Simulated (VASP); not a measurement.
# Si5C2 (P4/mmm) in VASP: notebook

The runs below take Si5C2 through single point, relaxation of cell and atoms, with PBE.

Program: VASP 6.6.1. These are calculated values, not measurements. Logs are shortened: lines on timing, memory, paths and dates and some standing lists are left out, and cuts for length are marked.

## Step 1: The cell of the first run

The structure is tetragonal, space group P4/mmm (No. 123). The conventional cell has a = 5.542 Å, b = 5.542 Å, c = 3.840 Å, α = 90.00°, β = 90.00°, γ = 90.00°. Within 2.7 Å of Si (site symmetry m2m) lie 2 C at 2.03 Å and 3 Si at 2.27 to 2.32 Å. Within 3.9 Å of Si (site symmetry 4/mmm) lie 10 Si at 2.99 to 3.84 Å. Within 1.9 Å of C (site symmetry 4mm) lie 1 C at 1.43 Å.

The cell was generated, and may not be a known phase.

## Step 2: Single point, PBE

INCAR

```
  ALGO = Normal
  EDIFF = 1E-6
  ENCUT = 600
  GGA = PE
  GGA_COMPAT = F
  ISIF = 2
  ISMEAR = 0
  LASPH = T
  LCHARG = F
  LREAL = F
  LWAVE = F
  NBANDS = 23
  NELM = 120
  PREC = Accurate
  SIGMA = 0.2
```

KPOINTS

```
k-points
0
Gamma
  4 4 3
```

POSCAR

```
Si5C2
1.0
    5.5420879414      0.0000000000      0.0000000000
    0.0000000000      5.5420879414      0.0000000000
    0.0000000000      0.0000000000      3.8399803959
Si C
5 2
Direct
    0.2044941773      0.5000000000      0.5000000000
    0.7955058227      0.5000000000      0.5000000000
    0.5000000000      0.2044941773      0.5000000000
    0.5000000000      0.7955058227      0.5000000000
    0.0000000000      0.0000000000      0.5000000000
    0.5000000000      0.5000000000      0.8141954177
    0.5000000000      0.5000000000      0.1858045823
```

Potentials or basis: VASP PAW PBE potentials, release 64 (Si, C).

On the command line:

```
> cat potpaw_PBE.64/Si/POTCAR potpaw_PBE.64/C/POTCAR > POTCAR
> mpirun -np 1 vasp_std > vasp.out
```

OUTCAR:

```text
EDIFF = 1E-6
   ENCUT = 600
   GGA = PE
   ISIF = 2
   ISMEAR = 0
   LASPH = T
   LREAL = F
   NELM = 120
   PREC = Accurate

 ion  position               nearest neighbor table
   1  0.204  0.500  0.500-   6 2.03   7 2.03   2 2.27   3 2.32   4 2.32   5 2.99   5 2.99
   2  0.796  0.500  0.500-   6 2.03   7 2.03   1 2.27   3 2.32   4 2.32   5 2.99   5 2.99
   3  0.500  0.204  0.500-   6 2.03   7 2.03   4 2.27   2 2.32   1 2.32   5 2.99   5 2.99
   4  0.500  0.796  0.500-   6 2.03   7 2.03   3 2.27   2 2.32   1 2.32   5 2.99   5 2.99
   5  0.000  0.000  0.500-   1 2.99   2 2.99   3 2.99   4 2.99   1 2.99   2 2.99   3 2.99   4 2.99

   6  0.500  0.500  0.814-   7 1.43   2 2.03   3 2.03   4 2.03   1 2.03
   7  0.500  0.500  0.186-   6 1.43   2 2.03   3 2.03   4 2.03   1 2.03

  LATTYP: Found a simple tetragonal cell.
 ALAT       =     5.5420879414
 C/A-ratio  =     0.6928761211

  Lattice vectors:

 A1 = (   5.5420879414,   0.0000000000,   0.0000000000)
 A2 = (   0.0000000000,   5.5420879414,   0.0000000000)
 A3 = (   0.0000000000,   0.0000000000,   3.8399803959)

Analysis of symmetry for initial positions (statically):
=====================================================================
 Subroutine PRICEL returns:
 Original cell was already a primitive cell.

 Routine SETGRP: Setting up the symmetry group for a
 simple tetragonal supercell.

 Subroutine GETGRP returns: Found 16 space group operations
 (whereof 16 operations were pure point group operations)
 out of a pool of 16 trial point group operations.

The static configuration has the point symmetry D_4h.

Analysis of symmetry for dynamics (positions and initial velocities):
=====================================================================
 Subroutine PRICEL returns:
 Original cell was already a primitive cell.

 Routine SETGRP: Setting up the symmetry group for a
 simple tetragonal supercell.

 Subroutine GETGRP returns: Found 16 space group operations
 (whereof 16 operations were pure point group operations)
 out of a pool of 16 trial point group operations.

The dynamic configuration has the point symmetry D_4h.

 Subroutine INISYM returns: Found 16 space group operations
 (whereof 16 operations are pure point group operations),
 and found     1 'primitive' translations

----------------------------------------------------------------------------------------

[... 92 lines left out ...]
   NSW    =      0    number of steps for IOM
   IBRION =     -1    ionic relax: 0-MD 1-quasi-New 2-CG
   NFREE  =      0    steps in history (QN), initial steepest desc. (CG)
   ISIF   =      2    stress and relaxation
   ISYM   =      2    0-nonsym 1-usesym 2-fastsym
   POTIM  = 0.5000    time-step for ionic-motion
   TEBEG  =    0.0;   TEEND  =   0.0 temperature during run
   PSTRESS=    0.0 pullay stress
   NELECT =      28.0000    total number of electrons
   NUPDOWN=      -1.0000    fix difference up-down
   EMIN   =  10.00;   EMAX   =-10.00  energy-range for DOS
   EFERMI =   0.00;   METHOD = LEGACY
   ISMEAR =     0;   SIGMA  =   0.20  broadening in eV -4-tet -1-fermi 0-gaus
   EFERMI_NEDOS =   21; number of points for ismear=-14 and -15
   IALGO  =     38    algorithm
   IMIX   =      4    mixing-type and parameters
     AMIX     =   0.40;   BMIX     =  1.00
     AMIX_MAG =   1.60;   BMIX_MAG =  1.00
  volume/ion in A,a.u.               =      16.85       113.70
  Fermi-wavevector in a.u.,A,eV,Ry     =   1.013683  1.915583 13.980715  1.027554
  Thomas-Fermi vector in A             =   2.146866
   LORBIT       =      0    0 simple, 1 ext, 2 COOP (PROOUT), +10 PAW based schemes
   GGA     = PE    functional components
   LHFCALC =     F    Hartree Fock is set to
   AEXX    =    0.0000 exact exchange contribution
   IVDW    =     0    specifies the selected vdW correction
   LEPSILON=     F    determine dielectric tensor
   LRPA    =     F    only Hartree local field effects (RPA)
 non-spin polarized calculation
 Gauss-broadening in eV      SIGMA  =   0.20
  energy-cutoff  :      600.00
  volume of cell :      117.94
 maximum number of plane-waves:      3948
 NGX is ok and might be reduce to    48

 number of electron      27.9999999 magnetization

 Free energy of the ion-electron system (eV)
  ---------------------------------------------------
  ext. energy  EPLUGINS =         0.00000000
  ---------------------------------------------------
  free energy    TOTEN  =       -38.22415229 eV

  energy without entropy =      -38.18329094  energy(sigma->0) =      -38.20372161

 E-fermi :   5.9062     XC(G=0):  -9.5866

 val. band max:        5.7866266839   @ k =   0.5000   0.2500   0.3333
 cond. band min:       5.9866930544   @ k =   0.2500   0.2500   0.3333
 fundamental gap:      0.2000663705
 Fermi energy:         5.9061538729

 k-point     1 :       0.0000    0.0000    0.0000
  band No.  band energies     occupation
      1     -11.1580      2.00000
      2      -4.9331      2.00000
      3      -3.7436      2.00000
      4      -3.7436      2.00000
      5      -3.0719      2.00000
      6      -2.7201      2.00000
[... 301 lines left out ...]
     22      10.9838      0.00000
     23      10.9838      0.00000

------------------------ aborting loop because EDIFF is reached ----------------------------------------

  FORCE on cell =-STRESS in cart. coord.  units (eV):
  Direction    XX          YY          ZZ          XY          YZ          ZX
  --------------------------------------------------------------------------------------
  -------------------------------------------------------------------------------------
  Total       -0.1167143     -0.1167143     -0.0403820      0.0000000     -0.0000000      0.0000000
  in kB       -1.5854725     -1.5854725     -0.5485575      0.0000000     -0.0000000      0.0000000
  external PRESSURE =      -1.2398342 kB  Pullay stress =       0.0000000 kB

 VOLUME and BASIS-vectors are now :
 -----------------------------------------------------------------------------
  energy-cutoff  :      600.00
  volume of cell :      117.94
      direct lattice vectors                 reciprocal lattice vectors
     5.542087941  0.000000000  0.000000000     0.180437411  0.000000000  0.000000000
     0.000000000  5.542087941  0.000000000     0.000000000  0.180437411  0.000000000
     0.000000000  0.000000000  3.839980396     0.000000000  0.000000000  0.260417996

 POSITION                                       TOTAL-FORCE (eV/Angst)
 -----------------------------------------------------------------------------------
      1.13332      2.77104      1.91999         0.081118     -0.000000     -0.000000
      4.40876      2.77104      1.91999        -0.081118      0.000000     -0.000000
      2.77104      1.13332      1.91999        -0.000000      0.081118     -0.000000
      2.77104      4.40876      1.91999        -0.000000     -0.081118     -0.000000
      0.00000      0.00000      1.91999        -0.000000      0.000000     -0.000000
      2.77104      2.77104      3.12649        -0.000000      0.000000     -0.065868
      2.77104      2.77104      0.71349        -0.000000     -0.000000      0.065868
 -----------------------------------------------------------------------------------
    total drift:                                0.000000      0.000000     -0.000000

  FREE ENERGIE OF THE ION-ELECTRON SYSTEM (eV)
  ---------------------------------------------------
  free  energy   TOTEN  =       -38.2241522862 eV

  energy  without entropy=      -38.1832909366  energy(sigma->0) =      -38.20372161
```

OSZICAR:

```text
N       E                     dE             d eps       ncg     rms          rms(c)
DAV:   1     0.844475145229E+02    0.84448E+02   -0.12374E+04   552   0.115E+03
DAV:   2    -0.329078359919E+02   -0.11736E+03   -0.11165E+03   698   0.179E+02
DAV:   3    -0.414055235632E+02   -0.84977E+01   -0.83538E+01   721   0.449E+01
DAV:   4    -0.416378998976E+02   -0.23238E+00   -0.23203E+00   712   0.841E+00
DAV:   5    -0.416442409413E+02   -0.63410E-02   -0.63388E-02   763   0.119E+00    0.116E+01
DAV:   6    -0.381949812746E+02    0.34493E+01   -0.12629E+01   698   0.182E+01    0.611E+00
DAV:   7    -0.382662019827E+02   -0.71221E-01   -0.26026E+00   615   0.741E+00    0.315E+00
DAV:   8    -0.382290429042E+02    0.37159E-01   -0.24147E-01   710   0.257E+00    0.972E-01
DAV:   9    -0.382234511507E+02    0.55918E-02   -0.44415E-02   672   0.115E+00    0.214E-01
DAV:  10    -0.382239951818E+02   -0.54403E-03   -0.83858E-03   686   0.439E-01    0.126E-01
DAV:  11    -0.382241131684E+02   -0.11799E-03   -0.51601E-04   680   0.130E-01    0.532E-02
DAV:  12    -0.382241488454E+02   -0.35677E-04   -0.81620E-05   695   0.475E-02    0.167E-02
DAV:  13    -0.382241520734E+02   -0.32281E-05   -0.80719E-06   665   0.154E-02    0.226E-03
DAV:  14    -0.382241522862E+02   -0.21280E-06   -0.78139E-07   425   0.479E-03
   1 F= -.38224152E+02 E0= -.38203722E+02  d E =-.408613E-01
```

stdout:

```text
POSCAR found type information on POSCAR SiC
 POSCAR found :  2 types and       7 ions
 scaLAPACK will be used
 LDA part: xc-table for (Slater+PW92), standard interpolation
 POSCAR, INCAR and KPOINTS ok, starting setup
 FFT: planning ... GRIDC
 FFT: planning ... GRID_SOFT
 FFT: planning ... GRID
 WAVECAR not read
 entering main loop
```

Run time: 42 s. Hardware: 1 thread of Intel Xeon (Emerald Rapids), shared host; peak memory 0.25 GiB.

What came out:

```
Free energy            : -38.2242 eV
Pressure               : -0.1 GPa
Largest force          : 0.081 eV/Å
Band gap on the k mesh : zero (bands 14 and 15 overlap by 1.20 eV)
```

Forces on the atoms (eV/Å):
```
Si   0.081  0.000  0.000
Si  -0.081  0.000  0.000
Si   0.000  0.081  0.000
Si   0.000 -0.081  0.000
Si   0.000  0.000  0.000
C    0.000  0.000 -0.066
C    0.000  0.000  0.066
```

Stress tensor (GPa, compression positive):
```
-0.16  0.00  0.00
 0.00 -0.16  0.00
 0.00  0.00 -0.05
```

Caveat: the k points lie up to 0.55 Å⁻¹ apart, too coarse for converged energies and pressures of a metal.

[end of part 1 of 2]

The gap in the log of VASP goes by the Fermi energy; the results here count the filled bands.